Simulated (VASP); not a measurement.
# Ir (Fm-3m) in VASP: elastic constants with LDA

Aim: the elastic constants of Ir with LDA.

All numbers are computed with VASP 6.6.1; they aren't measurements. Logs are shortened: lines on timing, memory, paths and dates and some standing lists are left out, and cuts for length are marked.

**1. The cell of the first run**

It takes space group Fm-3m (No. 225, cubic). The conventional cell has a = 3.782 Å, b = 3.782 Å, c = 3.782 Å, α = 90.00°, β = 90.00°, γ = 90.00°. Ir (site symmetry m-3m) has 12 Ir at 2.67 Å within 3.5 Å.

**2. Elastic constants, LDA**

Contents of INCAR:

```
SYSTEM = Ir
PREC     = Accurate       ! precision mode
ENCUT    = 600            ! plane-wave cutoff, eV
EDIFF    = 1E-8           ! SCF threshold, eV
ISMEAR   = -1             ! smearing method
SIGMA    = 0.1            ! smearing width, eV
LREAL    = .FALSE.        ! projectors in reciprocal space
LASPH    = .TRUE.         ! aspherical terms in the spheres
NELM     = 100            ! most SCF steps
ALGO     = Normal         ! electronic algorithm
ISIF     = 3              ! what is computed and relaxed
LWAVE    = .FALSE.        ! write WAVECAR
LCHARG   = .FALSE.        ! write CHGCAR
GGA      = CA             ! functional
IBRION   = 6              ! ionic algorithm
NFREE    = 2            
POTIM    = 0.015          ! step
NSW      = 1              ! ionic steps
```

Contents of KPOINTS:

```
Automatic mesh
0
G
  24 24 24
  0 0 0
```

Contents of POSCAR:

```
Ir
1.0
    0.0000000000      1.8911523084      1.8911523084
    1.8911523084      0.0000000000      1.8911523084
    1.8911523084      1.8911523084      0.0000000000
Ir
1
Direct
    0.0000000000      0.0000000000      0.0000000000
```

Potentials or basis: VASP PAW LDA potentials, release 64 (Ir).

Command:

```
$ cat potpaw_LDA.64/Ir/POTCAR > POTCAR
$ mpirun -np 1 vasp_std > vasp.out
```

OUTCAR:

```text
SYSTEM = Ir
   PREC = Accurate
   ENCUT = 600
   EDIFF = 1E-8
   ISMEAR = -1
   LREAL = .FALSE.
   LASPH = .TRUE.
   NELM = 100
   ISIF = 3
   GGA = CA
   IBRION = 6
   NFREE = 2
   POTIM = 0.015
   NSW = 1

 ion  position               nearest neighbor table
   1  0.000  0.000  0.000-

  LATTYP: Found a face centered cubic cell.
 ALAT       =     3.7823046168

  Lattice vectors:

 A1 = (   0.0000000000,   1.8911523084,   1.8911523084)
 A2 = (   1.8911523084,   0.0000000000,   1.8911523084)
 A3 = (   1.8911523084,   1.8911523084,   0.0000000000)

Analysis of symmetry for initial positions (statically):
=====================================================================
 Subroutine PRICEL returns:
 Original cell was already a primitive cell.

 Routine SETGRP: Setting up the symmetry group for a
 face centered cubic supercell.

 Subroutine GETGRP returns: Found 48 space group operations
 (whereof 48 operations were pure point group operations)
 out of a pool of 48 trial point group operations.

The static configuration has the point symmetry O_h .

Analysis of symmetry for dynamics (positions and initial velocities):
=====================================================================
 Subroutine PRICEL returns:
 Original cell was already a primitive cell.

 Routine SETGRP: Setting up the symmetry group for a
 face centered cubic supercell.

 Subroutine GETGRP returns: Found 48 space group operations
 (whereof 48 operations were pure point group operations)
 out of a pool of 48 trial point group operations.

The dynamic configuration has the point symmetry O_h .

 Subroutine INISYM returns: Found 48 space group operations
 (whereof 48 operations are pure point group operations),
 and found     1 'primitive' translations

----------------------------------------------------------------------------------------

                                     Primitive cell

  volume of cell :      13.5273

  direct lattice vectors                    reciprocal lattice vectors
     0.000000000  1.891152308  1.891152308    -0.264389070  0.264389070  0.264389070
     1.891152308  0.000000000  1.891152308     0.264389070 -0.264389070  0.264389070
     1.891152308  1.891152308  0.000000000     0.264389070  0.264389070 -0.264389070

  length of vectors
     2.674493243  2.674493243  2.674493243     0.457935302  0.457935302  0.457935302

  position of ions in fractional coordinates (direct lattice)
     0.000000000  0.000000000  0.000000000

  ion indices of the primitive-cell ions
   primitive index   ion index
                 1           1

----------------------------------------------------------------------------------------

 KPOINTS: Automatic mesh

Automatic generation of k-mesh.
 Grid dimensions read from file:
 generate k-points for:   24   24   24

 Generating k-lattice:

  Cartesian coordinates                     Fractional coordinates (reciprocal lattice)
    -0.011016211  0.011016211  0.011016211     0.041666667  0.000000000  0.000000000
     0.011016211 -0.011016211  0.011016211     0.000000000  0.041666667  0.000000000
     0.011016211  0.011016211 -0.011016211     0.000000000  0.000000000  0.041666667

  Length of vectors
     0.019080638  0.019080638  0.019080638
[... 94 lines left out ...]

 number of electron       9.0000000 magnetization

 Free energy of the ion-electron system (eV)
  ---------------------------------------------------
  ext. energy  EPLUGINS =         0.00000000
  ---------------------------------------------------
  free energy    TOTEN  =       -10.32386939 eV

  energy without entropy =      -10.29539328  energy(sigma->0) =      -10.30963134

------------------------ aborting loop because EDIFF is reached ----------------------------------------

  FORCE on cell =-STRESS in cart. coord.  units (eV):
  Direction    XX          YY          ZZ          XY          YZ          ZX
  --------------------------------------------------------------------------------------
  -------------------------------------------------------------------------------------
  Total        1.0975508      1.0975508      1.0975508     -0.0000000      0.0000000     -0.0000000
  in kB      129.9947107    129.9947107    129.9947107     -0.0000000      0.0000000     -0.0000000
  external PRESSURE =     129.9947107 kB  Pullay stress =       0.0000000 kB
[... 86 lines left out ...]
  FREE ENERGIE OF THE ION-ELECTRON SYSTEM (eV)
  ---------------------------------------------------
  free  energy   TOTEN  =       -10.3000487911 eV

  energy  without entropy=      -10.2722631567  energy(sigma->0) =      -10.28615597

[... ionic steps 4 to 12 ...]

--------------------------------------- Ionic step       13  -------------------------------------------

 number of electron       9.0000000 magnetization

------------------------ aborting loop because EDIFF is reached ----------------------------------------
[... 65 lines left out ...]
--------------------------------------- Ionic step       15  -------------------------------------------

 number of electron       9.0000000 magnetization

 Free energy of the ion-electron system (eV)
  ---------------------------------------------------
  ext. energy  EPLUGINS =         0.00000000
  ---------------------------------------------------
  free energy    TOTEN  =       -10.32386943 eV

  energy without entropy =      -10.29539328  energy(sigma->0) =      -10.30963136

 E-fermi :  11.1122     XC(G=0): -14.3992

 val. band max:       11.1040560425   @ k =  -0.3750   0.1667   0.0000
 cond. band min:      11.1125792260   @ k =  -0.4583   0.4167   0.0833
 fundamental gap:      0.0085231835
 Fermi energy:        11.1122030612

 k-point     1 :       0.0000    0.0000    0.0000
  band No.  band energies     occupation
      1      -0.4754      2.00000
      2       6.9262      2.00000
      3       6.9262      2.00000
      4       6.9262      2.00000
      5       9.8523      1.99999
      6       9.8523      1.99999
      7      25.3596      0.00000
      8      31.1705      0.00000
[... 243 lines left out ...]
 k-point    24 :       0.4583    0.0417    0.0000
  band No.  band energies     occupation
      1       2.5955      2.00000
      2       6.7903      2.00000
      3       6.9372      2.00000
      4       9.4614      2.00000
      5      12.0431      0.00018
      6      12.1575      0.00006
      7      19.4884      0.00000
      8      25.2518      0.00000

 [... further k-points ...]

------------------------ aborting loop because EDIFF is reached ----------------------------------------

  FORCE on cell =-STRESS in cart. coord.  units (eV):
  Direction    XX          YY          ZZ          XY          YZ          ZX
  --------------------------------------------------------------------------------------
  -------------------------------------------------------------------------------------
  Total        1.0975107      1.0975107      1.0975107      0.0000000      0.0000000     -0.0000000
  in kB      129.9899681    129.9899681    129.9899681      0.0000000      0.0000000     -0.0000000
  external PRESSURE =     129.9899681 kB  Pullay stress =       0.0000000 kB
[... 16 lines left out ...]
  FREE ENERGIE OF THE ION-ELECTRON SYSTEM (eV)
  ---------------------------------------------------
  free  energy   TOTEN  =       -10.3238694346 eV

  energy  without entropy=      -10.2953932803  energy(sigma->0) =      -10.30963136

 INTERNAL STRAIN TENSORS FROM STRAINED CELLS
 ============================================

 INTERNAL STRAIN TENSOR FOR ION    1 for displacements in x,y,z  (eV/Angst):
          X           Y           Z          XY          YZ          ZX
  --------------------------------------------------------------------------------
  x     0.00000     0.00000     0.00000    -0.00000     0.00000     0.00000
  y     0.00000     0.00000    -0.00000     0.00000     0.00000     0.00000
  z    -0.00000     0.00000     0.00000     0.00000     0.00000     0.00000

 INTERNAL STRAIN TENSORS FROM DISPLACED ATOMS
 ============================================

 INTERNAL STRAIN TENSOR FOR ION    1 for displacements in x,y,z  (eV/Angst):
          X           Y           Z          XY          YZ          ZX
  --------------------------------------------------------------------------------
  x     0.00000     0.00000     0.00000     0.00000     0.00000     0.00000
  y     0.00000     0.00000     0.00000     0.00000     0.00000     0.00000
  z     0.00000     0.00000     0.00000     0.00000     0.00000     0.00000

 Eigenvectors and eigenvalues of the dynamical matrix
 ----------------------------------------------------

   1 f/i=    0.000000 THz     0.000000 2PiTHz    0.000000 cm-1     0.000000 meV
             X         Y         Z           dx          dy          dz
      0.000000  0.000000  0.000000     0.745241   -0.666795    0.000000

   2 f/i=    0.000000 THz     0.000000 2PiTHz    0.000000 cm-1     0.000000 meV
             X         Y         Z           dx          dy          dz
      0.000000  0.000000  0.000000    -0.666795   -0.745241    0.000000

   3 f/i=    0.000000 THz     0.000000 2PiTHz    0.000000 cm-1     0.000000 meV
             X         Y         Z           dx          dy          dz
      0.000000  0.000000  0.000000     0.000000    0.000000    1.000000

--------------------------------------------------------------------------------------------------------

 ELASTIC MODULI CONTR FROM IONIC RELAXATION (kBar)
 Direction    XX          YY          ZZ          XY          YZ          ZX
 --------------------------------------------------------------------------------
 XX           0.0000      0.0000      0.0000      0.0000      0.0000      0.0000
 YY           0.0000      0.0000      0.0000      0.0000      0.0000      0.0000
 ZZ           0.0000      0.0000      0.0000      0.0000      0.0000      0.0000
 XY           0.0000      0.0000      0.0000      0.0000      0.0000      0.0000
 YZ           0.0000      0.0000      0.0000      0.0000      0.0000      0.0000
 ZX           0.0000      0.0000      0.0000      0.0000      0.0000      0.0000
 --------------------------------------------------------------------------------

 TOTAL ELASTIC MODULI (kBar)
 Direction    XX          YY          ZZ          XY          YZ          ZX
 --------------------------------------------------------------------------------
 XX        7373.3623   3128.2111   3128.2111     -0.0000      0.0000      0.0000
 YY        3128.2111   7373.3623   3128.2111     -0.0000      0.0000     -0.0000
 ZZ        3128.2111   3128.2111   7373.3623      0.0000      0.0000      0.0000
 XY          -0.0000     -0.0000      0.0000   3202.1893      0.0000     -0.0000
 YZ           0.0000      0.0000      0.0000      0.0000   3202.1893      0.0000
 ZX           0.0000     -0.0000      0.0000     -0.0000      0.0000   3202.1893
 --------------------------------------------------------------------------------
```

It took 38 min on 1 thread of Intel Xeon Platinum 8259CL at 2.50GHz (Skylake/Cascade Lake), shared host; peak memory 0.9 GiB.

Results:

```
Elastic constants C11, C12, C44 : 750, 326, 320 GPa
Voigt bulk modulus              : 467 GPa
```

Elastic tensor in Voigt notation (GPa, in the Cartesian axes of the cell as first typed):
```
750 326 326   0   0   0
326 750 326   0   0   0
326 326 750   0   0   0
  0   0   0 320   0   0
  0   0   0   0 320   0
  0   0   0   0   0 320
```

Clamped-ion elastic tensor (GPa):
```
750 326 326   0   0   0
326 750 326   0   0   0
326 326 750   0   0   0
  0   0   0 320   0   0
  0   0   0   0 320   0
  0   0   0   0   0 320
```

On the elastic constants: the cell is under a pressure of 13.0 GPa, the mean of the first three numbers on OUTCAR's first "in kB" line. With IBRION = 6, VASP's tables follow a convention in which the nine constants of the upper-left block (C11, C12, …, C33) lack the cell's pressure, while stability, moduli and sound speeds follow from the slopes of stress against strain, which include it. So 13.0 GPa was added to those nine, and the others, such as C44, are unchanged. That makes C11 750 GPa in place of 737, and the Voigt bulk modulus 467 GPa in place of 454. The table in the OUTCAR excerpt is as VASP printed it.

Caveat: the cell is under stress, which shifts elastic constants; spin-orbit coupling is left out, which moves the levels of the heavy elements.
